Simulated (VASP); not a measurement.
# GaP (F-43m) in VASP: vibrations by perturbation theory with PBE

Aim: the vibrations by perturbation theory of GaP with PBE.

All numbers are computed with VASP 6.6.1; they aren't measurements. Logs are shortened: lines on timing, memory, paths and dates and some standing lists are left out, and cuts for length are marked.

## (1) The cell of the first run

Symmetry: F-43m, No. 216, cubic system. The conventional cell has a = 5.505 Å, b = 5.505 Å, c = 5.505 Å, α = 90.00°, β = 90.00°, γ = 90.00°. Within 3.1 Å of Ga (site symmetry -43m) lie 4 P at 2.38 Å. P (site symmetry -43m) has 4 Ga at 2.38 Å within 3.1 Å.

## (2) Vibrations by perturbation theory, PBE

Input file INCAR:

```
SYSTEM = GaP
PREC = Accurate
ENCUT = 500
EDIFF = 1E-8
ISMEAR = 0
SIGMA = 0.01
LREAL = .FALSE.
LASPH = .TRUE.
NELM = 120
ALGO = Normal
ISIF = 2
LWAVE = .FALSE.
LCHARG = .TRUE.
GGA = PE
NBANDS = 16
IBRION = 8
NSW = 1
LEPSILON = .TRUE.
GGA_COMPAT = .FALSE.
```

Input file KPOINTS:

```
regular mesh
0
G
  6 6 6
  0 0 0
```

Input file POSCAR:

```
GaP
1.0
    0.0000000000      2.7525584806      2.7525584806
    2.7525584806      0.0000000000      2.7525584806
    2.7525584806      2.7525584806      0.0000000000
Ga P
1 1
Direct
    0.0000000000      0.0000000000      0.0000000000
    0.2500000000      0.2500000000      0.2500000000
```

Potentials or basis: VASP PAW PBE potentials, release 64 (Ga_d, P).

On the command line:

```
> cat potpaw_PBE.64/Ga_d/POTCAR potpaw_PBE.64/P/POTCAR > POTCAR
> mpirun -np 1 vasp_std > vasp.out
```

OUTCAR:

```text
SYSTEM = GaP
   PREC = Accurate
   ENCUT = 500
   EDIFF = 1E-8
   ISMEAR = 0
   LREAL = .FALSE.
   LASPH = .TRUE.
   NELM = 120
   ISIF = 2
   GGA = PE
   IBRION = 8
   NSW = 1
   LEPSILON = .TRUE.

 ion  position               nearest neighbor table
   1  0.000  0.000  0.000-   2 2.38   2 2.38   2 2.38   2 2.38
   2  0.250  0.250  0.250-   1 2.38   1 2.38   1 2.38   1 2.38

  LATTYP: Found a face centered cubic cell.
 ALAT       =     5.5051169612

  Lattice vectors:

 A1 = (   0.0000000000,   2.7525584806,   2.7525584806)
 A2 = (   2.7525584806,   0.0000000000,   2.7525584806)
 A3 = (   2.7525584806,   2.7525584806,   0.0000000000)

Analysis of symmetry for initial positions (statically):
=====================================================================
 Subroutine PRICEL returns:
 Original cell was already a primitive cell.

 Routine SETGRP: Setting up the symmetry group for a
 face centered cubic supercell.

 Subroutine GETGRP returns: Found 24 space group operations
 (whereof 24 operations were pure point group operations)
 out of a pool of 48 trial point group operations.

The static configuration has the point symmetry T_d .

Analysis of symmetry for dynamics (positions and initial velocities):
=====================================================================
 Subroutine PRICEL returns:
 Original cell was already a primitive cell.

 Routine SETGRP: Setting up the symmetry group for a
 face centered cubic supercell.

 Subroutine GETGRP returns: Found 24 space group operations
 (whereof 24 operations were pure point group operations)
 out of a pool of 48 trial point group operations.

The dynamic configuration has the point symmetry T_d .

 Subroutine INISYM returns: Found 24 space group operations
 (whereof 24 operations are pure point group operations),
 and found     1 'primitive' translations

----------------------------------------------------------------------------------------

                                     Primitive cell

  volume of cell :      41.7099

  direct lattice vectors                    reciprocal lattice vectors
     0.000000000  2.752558481  2.752558481    -0.181649183  0.181649183  0.181649183
     2.752558481  0.000000000  2.752558481     0.181649183 -0.181649183  0.181649183
     2.752558481  2.752558481  0.000000000     0.181649183  0.181649183 -0.181649183

  length of vectors
     3.892705534  3.892705534  3.892705534     0.314625615  0.314625615  0.314625615

  position of ions in fractional coordinates (direct lattice)
     0.000000000  0.000000000  0.000000000
     0.250000000  0.250000000  0.250000000

  ion indices of the primitive-cell ions
   primitive index   ion index
                 1           1
                 2           2

----------------------------------------------------------------------------------------

 KPOINTS: regular mesh

Automatic generation of k-mesh.
 Grid dimensions read from file:
 generate k-points for:    6    6    6

 Generating k-lattice:

[... 441 lines left out ...]

 Free energy of the ion-electron system (eV)
  ---------------------------------------------------
  ---------------------------------------------------
  free energy    TOTEN  =        -1.56213653 eV

  energy without entropy =       -1.56213653

------------------------ aborting loop because EDIFF is reached ----------------------------------------

--------------------------------------- Ionic step        2  -------------------------------------------

------------------------ aborting loop because EDIFF is reached ----------------------------------------

--------------------------------------- Ionic step        3  -------------------------------------------

------------------------ aborting loop because EDIFF is reached ----------------------------------------

 PIEZOELECTRIC TENSOR FIELD DIRECTION 3  (e Angst)
 -----------------------------------------------------------------------------
    -0.00017 -2.30553  0.00000           (  0.00000 -0.03422  0.00000)
    -2.30553 -0.00017  0.00000           ( -0.03422  0.00000  0.00000)
     0.00000  0.00000 -0.00090           (  0.00000  0.00000 -0.00000)

 PIEZOELECTRIC TENSOR FIELD DIRECTION 3  (C/m^2)
 -----------------------------------------------------------------------------
    -0.00007 -0.88561  0.00000
    -0.88561 -0.00007  0.00000
     0.00000  0.00000 -0.00035

--------------------------------------- Ionic step        4  -------------------------------------------

------------------------ aborting loop because EDIFF is reached ----------------------------------------

[... ionic steps 5 to 6 ...]

--------------------------------------- Ionic step        7  -------------------------------------------

 Free energy of the ion-electron system (eV)
  ---------------------------------------------------
  ---------------------------------------------------
  free energy    TOTEN  =        -0.04786106 eV

  energy without entropy =       -0.04786106

------------------------ aborting loop because EDIFF is reached ----------------------------------------

 INTERNAL STRAIN TENSOR  FOR ION    2  DIRECTION 1   (eV/Angst):
 -----------------------------------------------------------------------------
     0.01651  0.00000  0.00000
     0.00000 -0.00563 -6.27493
     0.00000 -6.27493 -0.00563

 MACROSCOPIC STATIC DIELECTRIC TENSOR (including local field effects in DFT)
 ------------------------------------------------------
          13.584627     0.000000     0.000000
           0.000000    13.584627     0.000000
          -0.000000    -0.000000    13.584627
 ------------------------------------------------------

 PIEZOELECTRIC TENSOR (including local field effects)  for field in x, y, z        (e  Angst)
          XX          YY          ZZ          XY          YZ          ZX
  --------------------------------------------------------------------------------
  x     0.00000    -0.00000    -0.00000    -0.00000    -2.31768     0.00000
  y     0.00000    -0.00000     0.00000     0.00000    -0.00000    -2.31768
  z     0.00000     0.00000     0.00000    -2.31768     0.00000    -0.00000

 PIEZOELECTRIC TENSOR (including local field effects)  for field in x, y, z        (C/m^2)
          XX          YY          ZZ          XY          YZ          ZX
  --------------------------------------------------------------------------------
  x     0.00000    -0.00000    -0.00000    -0.00000    -0.89028     0.00000
  y     0.00000    -0.00000     0.00000     0.00000    -0.00000    -0.89028
  z     0.00000     0.00000     0.00000    -0.89028     0.00000    -0.00000

 BORN EFFECTIVE CHARGES (including local field effects) (in |e|, cummulative output)
 ---------------------------------------------------------------------------------
 ion    1
    1     2.42211     0.00000    -0.00000
    2     0.00000     2.42211     0.00000
    3     0.00000     0.00000     2.42211
 ion    2
    1    -2.42211     0.00000     0.00000
    2     0.00000    -2.42211     0.00000
    3     0.00000     0.00000    -2.42211

 INTERNAL STRAIN TENSOR FOR ION    2 for displacements in x,y,z  (eV/Angst):
          X           Y           Z          XY          YZ          ZX
  --------------------------------------------------------------------------------
  x     0.00000     0.00000     0.00000     0.00000    -6.27493     0.00000
  y     0.00000     0.00000     0.00000     0.00000     0.00000    -6.27493
  z     0.00000     0.00000     0.00000    -6.27493     0.00000     0.00000

 SECOND DERIVATIVES (NOT SYMMETRIZED)
 ------------------------------------
               1X          1Y          1Z          2X          2Y          2Z
  1X    -9.342905    0.000000    0.000000    9.342905    0.000000    0.000000
  1Y     0.000000   -9.342905    0.000000    0.000000    9.342905    0.000000
  1Z     0.000000    0.000000   -9.342905    0.000000    0.000000    9.342905
  2X     9.345818    0.000000    0.000000   -9.345818    0.000000    0.000000
  2Y     0.000000    9.345818    0.000000    0.000000   -9.345818    0.000000
  2Z     0.000000    0.000000    9.345818    0.000000    0.000000   -9.345818

 Eigenvectors and eigenvalues of the dynamical matrix
 ----------------------------------------------------

   1 f  =   10.319535 THz    64.839554 2PiTHz  344.222651 cm-1    42.678150 meV
             X         Y         Z           dx          dy          dz
      0.000000  0.000000  0.000000     0.000000    0.000000   -0.554554
      1.376279  1.376279  1.376279     0.000000    0.000000    0.832148
[... 21 lines left out ...]
   6 f/i=    0.000742 THz     0.004664 2PiTHz    0.024759 cm-1     0.003070 meV
             X         Y         Z           dx          dy          dz
      0.000000  0.000000  0.000000     0.046907    0.149886    0.817193
      1.376279  1.376279  1.376279     0.031259    0.099886    0.544587

--------------------------------------------------------------------------------------------------------

 MACROSCOPIC STATIC DIELECTRIC TENSOR IONIC CONTRIBUTION
 ------------------------------------------------------
           2.723724     0.000000    -0.000000
           0.000000     2.723724    -0.000000
          -0.000000    -0.000000     2.723724
 ------------------------------------------------------

 ELASTIC MODULI CONTR FROM IONIC RELAXATION (kBar)
 Direction    XX          YY          ZZ          XY          YZ          ZX
 --------------------------------------------------------------------------------
 XX          -0.0000      0.0000      0.0000     -0.0000      0.0000     -0.0000
 YY           0.0000     -0.0000      0.0000     -0.0000     -0.0000      0.0000
 ZZ           0.0000      0.0000     -0.0000      0.0000     -0.0000     -0.0000
 XY          -0.0000     -0.0000      0.0000   -159.8387      0.0000      0.0000
 YZ           0.0000     -0.0000     -0.0000      0.0000   -159.8387     -0.0000
 ZX          -0.0000      0.0000     -0.0000      0.0000     -0.0000   -159.8387
 --------------------------------------------------------------------------------

 PIEZOELECTRIC TENSOR IONIC CONTR  for field in x, y, z        (C/m^2)
          XX          YY          ZZ          XY          YZ          ZX
  --------------------------------------------------------------------------------
  x    -0.00000     0.00000     0.00000    -0.00000     0.62086     0.00000
  y     0.00000    -0.00000     0.00000    -0.00000     0.00000     0.62086
  z     0.00000     0.00000    -0.00000     0.62086    -0.00000    -0.00000
```

Run time: 5.7 min. Hardware: 1 thread of AMD EPYC 7R43 (Zen 3), shared host; peak memory 0.18 GiB.

Results:

```yaml
Electronic_dielectric_tensor_diagonal: 13.58
Born_charges_mean_of_the_diagonal: Ga +2.42; P -2.42 e
Highest_phonon_frequency_at_Γ_LO-TO_splitting_left_out: 344 cm⁻¹
```

Phonon frequencies in cm⁻¹ (negative: imaginary):
```tsv
q point	frequencies
(0.000, 0.000, 0.000)	0 0 0 344 344 344
```

Electronic dielectric tensor:
```
13.58  0.00  0.00
 0.00 13.58  0.00
 0.00  0.00 13.58
```

Born effective charge tensors (e):
atom 1, Ga
```
2.42 0.00 0.00
0.00 2.42 0.00
0.00 0.00 2.42
```
atom 2, P
```
-2.42  0.00  0.00
 0.00 -2.42  0.00
 0.00  0.00 -2.42
```
